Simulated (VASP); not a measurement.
# Al (Im-3m) in VASP: single point with PBE

Aim: the single point of Al with PBE.

All numbers are computed with VASP 6.6.1; they aren't measurements. Logs are shortened: lines on timing, memory, paths and dates and some standing lists are left out, and cuts for length are marked.

## (1) The cell of the first run

It takes space group Im-3m (No. 229, cubic). The conventional cell has a = 3.236 Å, b = 3.236 Å, c = 3.236 Å, α = 90.00°, β = 90.00°, γ = 90.00°. Within 3.7 Å of Al (site symmetry m-3m) lie 14 Al at 2.80 to 3.24 Å.

This isn't the form of Al at room conditions, which is fcc.

## (2) Single point, PBE, non-collinear spin, zero start, spin-orbit coupling

POSCAR

```
Al
1.0
   -1.6179244169      1.6179244169      1.6179244169
    1.6179244169     -1.6179244169      1.6179244169
    1.6179244169      1.6179244169     -1.6179244169
Al
1
Direct
    0.0000000000      0.0000000000      0.0000000000
```

INCAR.step1

```
SYSTEM = Al
ALGO     = Normal         ! electronic algorithm
EDIFF    = 1E-6           ! SCF threshold, eV
ENCUT    = 520            ! plane-wave cutoff, eV
GGA      = PE             ! functional
GGA_COMPAT= .FALSE.      
ISIF     = 2              ! what is computed and relaxed
ISMEAR   = 0              ! smearing method
LASPH    = .TRUE.         ! aspherical terms in the spheres
LCHARG   = .TRUE.         ! write CHGCAR
LORBMOM  = .TRUE.       
LREAL    = .FALSE.        ! projectors in reciprocal space
LSORBIT  = .TRUE.         ! spin-orbit coupling
LWAVE    = .FALSE.        ! write WAVECAR
MAGMOM   = 0 0 0          ! initial moments
NBANDS   = 14             ! bands
NELM     = 150            ! most SCF steps
PREC     = Accurate       ! precision mode
SIGMA    = 0.05           ! smearing width, eV
```

KPOINTS.step1

```
k-points
0
G
  18 18 18
  0 0 0
```

INCAR.step2

```
SYSTEM = Al
ALGO     = Normal         ! electronic algorithm
EDIFF    = 1E-6           ! SCF threshold, eV
ENCUT    = 520            ! plane-wave cutoff, eV
GGA      = PE             ! functional
GGA_COMPAT= .FALSE.      
ICHARG   = 11             ! starting density
ISIF     = 2              ! what is computed and relaxed
ISMEAR   = -5             ! smearing method
LASPH    = .TRUE.         ! aspherical terms in the spheres
LCHARG   = .FALSE.        ! write CHGCAR
LORBIT   = 10             ! projections on sites
LORBMOM  = .TRUE.       
LREAL    = .FALSE.        ! projectors in reciprocal space
LSORBIT  = .TRUE.         ! spin-orbit coupling
LWAVE    = .FALSE.        ! write WAVECAR
MAGMOM   = 0 0 0          ! initial moments
NBANDS   = 14             ! bands
NEDOS    = 2001           ! points of the DOS
NELM     = 150            ! most SCF steps
PREC     = Accurate       ! precision mode
SIGMA    = 0.05           ! smearing width, eV
```

KPOINTS.step2

```
k-points
0
G
  27 27 27
  0 0 0
```

Potentials or basis: VASP PAW PBE potentials, release 64 (Al).

Command:

```bash
$ cat potpaw_PBE.64/Al/POTCAR > POTCAR
$ cp INCAR.step1 INCAR
$ cp KPOINTS.step1 KPOINTS
$ mpirun -np 1 vasp_ncl > vasp.out
$ cp INCAR.step2 INCAR
$ cp KPOINTS.step2 KPOINTS
$ mpirun -np 1 vasp_ncl > vasp.out
```

OUTCAR:

```text
SYSTEM = Al
   EDIFF = 1E-6
   ENCUT = 520
   GGA = PE
   ICHARG = 11
   ISIF = 2
   ISMEAR = -5
   LASPH = .TRUE.
   LORBIT = 10
   LREAL = .FALSE.
   LSORBIT = .TRUE.
   NELM = 150
   PREC = Accurate

 ion  position               nearest neighbor table
   1  0.000  0.000  0.000-

  LATTYP: Found a body centered cubic cell.
 ALAT       =     3.2358488338

  Lattice vectors:

 A1 = (  -1.6179244169,   1.6179244169,   1.6179244169)
 A2 = (   1.6179244169,  -1.6179244169,   1.6179244169)
 A3 = (   1.6179244169,   1.6179244169,  -1.6179244169)

Analysis of symmetry for initial positions (statically):
=====================================================================
 Subroutine PRICEL returns:
 Original cell was already a primitive cell.

 Routine SETGRP: Setting up the symmetry group for a
 body centered cubic supercell.

 Subroutine GETGRP returns: Found 48 space group operations
 (whereof 48 operations were pure point group operations)
 out of a pool of 48 trial point group operations.

The static configuration has the point symmetry O_h .

Analysis of symmetry for dynamics (positions and initial velocities):
=====================================================================
 Subroutine PRICEL returns:
 Original cell was already a primitive cell.

 Routine SETGRP: Setting up the symmetry group for a
 body centered cubic supercell.

 Subroutine GETGRP returns: Found 48 space group operations
 (whereof 48 operations were pure point group operations)
 out of a pool of 48 trial point group operations.

The dynamic configuration has the point symmetry O_h .

Analysis of structural, dynamic, and magnetic symmetry:
=====================================================================
 Subroutine PRICEL returns:
 Original cell was already a primitive cell.

 Routine SETGRP: Setting up the symmetry group for a
 body centered cubic supercell.

 Subroutine GETGRP returns: Found 48 space group operations
 (whereof 48 operations were pure point group operations)
 out of a pool of 48 trial point group operations.

The overall configuration has the point symmetry O_h .

 Subroutine INISYM returns: Found 48 space group operations
 (whereof 48 operations are pure point group operations),
 and found     1 'primitive' translations

----------------------------------------------------------------------------------------

                                     Primitive cell

  volume of cell :      16.9408

  direct lattice vectors                    reciprocal lattice vectors
    -1.617924417  1.617924417  1.617924417     0.000000000  0.309037922  0.309037922
     1.617924417 -1.617924417  1.617924417     0.309037922  0.000000000  0.309037922
     1.617924417  1.617924417 -1.617924417     0.309037922  0.309037922  0.000000000

  length of vectors
     2.802327293  2.802327293  2.802327293     0.437045621  0.437045621  0.437045621

  position of ions in fractional coordinates (direct lattice)
     0.000000000  0.000000000  0.000000000

  ion indices of the primitive-cell ions
   primitive index   ion index
                 1           1

----------------------------------------------------------------------------------------

 KPOINTS: k-points

Automatic generation of k-mesh.
 Grid dimensions read from file:
 generate k-points for:   27   27   27

 Generating k-lattice:

  Cartesian coordinates                     Fractional coordinates (reciprocal lattice)
     0.000000000  0.011445849  0.011445849     0.037037037  0.000000000  0.000000000
     0.011445849  0.000000000  0.011445849     0.000000000  0.037037037  0.000000000
     0.011445849  0.011445849  0.000000000     0.000000000  0.000000000  0.037037037

  Length of vectors
     0.016186875  0.016186875  0.016186875

  Shift w.r.t. Gamma in fractional coordinates (k-lattice)
     0.000000000  0.000000000  0.000000000

 TETIRR: Found  23679 inequivalent tetrahedra from   118098

 Subroutine IBZKPT returns following result:
 ===========================================

 Found    560 irreducible k-points:

[... 51 lines left out ...]
   ISIF   =      2    stress and relaxation
   ISYM   =      2    0-nonsym 1-usesym 2-fastsym
   POTIM  = 0.5000    time-step for ionic-motion
   TEBEG  =    0.0;   TEEND  =   0.0 temperature during run
   PSTRESS=    0.0 pullay stress
   NELECT =       3.0000    total number of electrons
   NUPDOWN=      -1.0000    fix difference up-down
   EMIN   =  10.00;   EMAX   =-10.00  energy-range for DOS
   EFERMI =   0.00;   METHOD = LEGACY
   ISMEAR =    -5;   SIGMA  =   0.05  broadening in eV -4-tet -1-fermi 0-gaus
   EFERMI_NEDOS =   21; number of points for ismear=-14 and -15
   IALGO  =     38    algorithm
   IMIX   =      4    mixing-type and parameters
     AMIX     =   0.40;   BMIX     =  1.00
     AMIX_MAG =   1.60;   BMIX_MAG =  1.00
  volume/ion in A,a.u.               =      16.94       114.32
  Fermi-wavevector in a.u.,A,eV,Ry     =   0.919328  1.737277 11.499147  0.845163
  Thomas-Fermi vector in A             =   2.044509
   LORBIT       =     10    0 simple, 1 ext, 2 COOP (PROOUT), +10 PAW based schemes
   GGA     = PE    functional components
   LHFCALC =     F    Hartree Fock is set to
   AEXX    =    0.0000 exact exchange contribution
   IVDW    =     0    specifies the selected vdW correction
   LEPSILON=     F    determine dielectric tensor
   LRPA    =     F    only Hartree local field effects (RPA)
 Fermi weights with tetrahedron method with Bloechl corrections
  energy-cutoff  :      520.00
  volume of cell :       16.94
 maximum number of plane-waves:       940
 NGX is ok and might be reduce to    24

 number of electron       3.0000000 magnetization      -0.0000000      0.0000000     -0.0000000

 Free energy of the ion-electron system (eV)
  ---------------------------------------------------
  ext. energy  EPLUGINS =         0.00000000
  ---------------------------------------------------
  free energy    TOTEN  =        -3.65042127 eV

  energy without entropy =       -3.65042127  energy(sigma->0) =       -3.65042127

 E-fermi :   7.7393     XC(G=0): -10.1059

 val. band max:        7.7970224955   @ k =   0.2222   0.2222   0.1852
 cond. band min:       7.5705722390   @ k =  -0.3333  -0.4444   0.1111
 fundamental gap:     -0.2264502565
 Fermi energy:         7.7393073661

 k-point     1 :       0.0000    0.0000    0.0000
  band No.  band energies     occupation
      1      -3.2206      1.00000
      2      -3.2206      1.00000
      3      20.8384      0.00000
      4      20.8384      0.00000
      5      20.8384      0.00000
      6      20.8384      0.00000
      7      20.8384      0.00000
      8      20.8384      0.00000
      9      21.9989      0.00000
     10      21.9989      0.00000
     11      22.0736      0.00000
     12      22.0736      0.00000
     13      22.0736      0.00000
     14      22.0736      0.00000
[... 377 lines left out ...]
      1       1.0260      1.00000
      2       1.0260      1.00000
      3       7.0503      1.01724
      4       7.0503      1.01724
      5      15.3290      0.00000
      6      15.3290      0.00000
      7      16.2471      0.00000
      8      16.2471      0.00000
      9      18.1636      0.00000
     10      18.1636      0.00000
     11      19.6220      0.00000
     12      19.6220      0.00000
     13      26.4174      0.00000
     14      26.4174      0.00000

 [... further k-points ...]

------------------------ aborting loop because EDIFF is reached ----------------------------------------

  FORCE on cell =-STRESS in cart. coord.  units (eV):
  Direction    XX          YY          ZZ          XY          YZ          ZX
  --------------------------------------------------------------------------------------
  -------------------------------------------------------------------------------------
  Total       -0.0313610     -0.0313610     -0.0313610     -0.0000000     -0.0000000     -0.0000000
  in kB       -2.9659597     -2.9659597     -2.9659597     -0.0000000     -0.0000000     -0.0000000
  external PRESSURE =      -2.9659597 kB  Pullay stress =       0.0000000 kB

 VOLUME and BASIS-vectors are now :
 -----------------------------------------------------------------------------
  energy-cutoff  :      520.00
  volume of cell :       16.94
      direct lattice vectors                 reciprocal lattice vectors
    -1.617924417  1.617924417  1.617924417     0.000000000  0.309037922  0.309037922
     1.617924417 -1.617924417  1.617924417     0.309037922  0.000000000  0.309037922
     1.617924417  1.617924417 -1.617924417     0.309037922  0.309037922  0.000000000

 POSITION                                       TOTAL-FORCE (eV/Angst)
 -----------------------------------------------------------------------------------
      0.00000      0.00000      0.00000         0.000000     -0.000000     -0.000000
 -----------------------------------------------------------------------------------
    total drift:                                0.000000      0.000000      0.000000

  FREE ENERGIE OF THE ION-ELECTRON SYSTEM (eV)
  ---------------------------------------------------
  free  energy   TOTEN  =        -3.6504212714 eV

  energy  without entropy=       -3.6504212714  energy(sigma->0) =       -3.65042127

 orbital moment (x)

 # of ion     p       tot
 --------------------------------
  1        -0.000  -0.000
 --------------------------------
           -0.000  -0.000

 orbital moment (y)

 # of ion     p       tot
 --------------------------------
  1        -0.000  -0.000
 --------------------------------
           -0.000  -0.000

 orbital moment (z)

 # of ion     p       tot
 --------------------------------
  1         0.000   0.000
 --------------------------------
            0.000   0.000

 Spin-Orbit-Coupling matrix elements

 Ion:    1  E_soc:     -0.0001160
 l=   1
     0.0000000    -0.0000193    -0.0000193
    -0.0000193     0.0000000    -0.0000193
    -0.0000193    -0.0000193     0.0000000
 l=   2
     0.0000000     0.0000000     0.0000000     0.0000000     0.0000000
     0.0000000     0.0000000     0.0000000     0.0000000     0.0000000
     0.0000000     0.0000000     0.0000000     0.0000000     0.0000000
     0.0000000     0.0000000     0.0000000     0.0000000     0.0000000
     0.0000000     0.0000000     0.0000000     0.0000000     0.0000000
 l=   3
     0.0000000     0.0000000     0.0000000     0.0000000     0.0000000     0.0000000     0.0000000
     0.0000000     0.0000000     0.0000000     0.0000000     0.0000000     0.0000000     0.0000000
     0.0000000     0.0000000     0.0000000     0.0000000     0.0000000     0.0000000     0.0000000
     0.0000000     0.0000000     0.0000000     0.0000000     0.0000000     0.0000000     0.0000000
     0.0000000     0.0000000     0.0000000     0.0000000     0.0000000     0.0000000     0.0000000
     0.0000000     0.0000000     0.0000000     0.0000000     0.0000000     0.0000000     0.0000000
     0.0000000     0.0000000     0.0000000     0.0000000     0.0000000     0.0000000     0.0000000

 total charge

# of ion       s       p       d       tot
------------------------------------------
    1        0.447   0.318   0.000   0.765

 magnetization (x)

# of ion       s       p       d       tot
------------------------------------------
    1        0.000   0.000   0.000   0.000

 magnetization (y)

# of ion       s       p       d       tot
------------------------------------------
    1        0.000   0.000   0.000   0.000

 magnetization (z)

# of ion       s       p       d       tot
------------------------------------------
    1        0.000  -0.000   0.000   0.000
```

It took 2.4 min on 1 thread of Intel Xeon Platinum 8488C (Sapphire Rapids), shared host; peak memory 0.33 GiB.

Results:

```
Net moment                                            : 0.00 μB per cell
Valence electrons inside the program's atomic spheres : Al 0.77
```

Moments on the atoms (μB; x, y, z):
```
Al  0.00 0.00 0.00
```
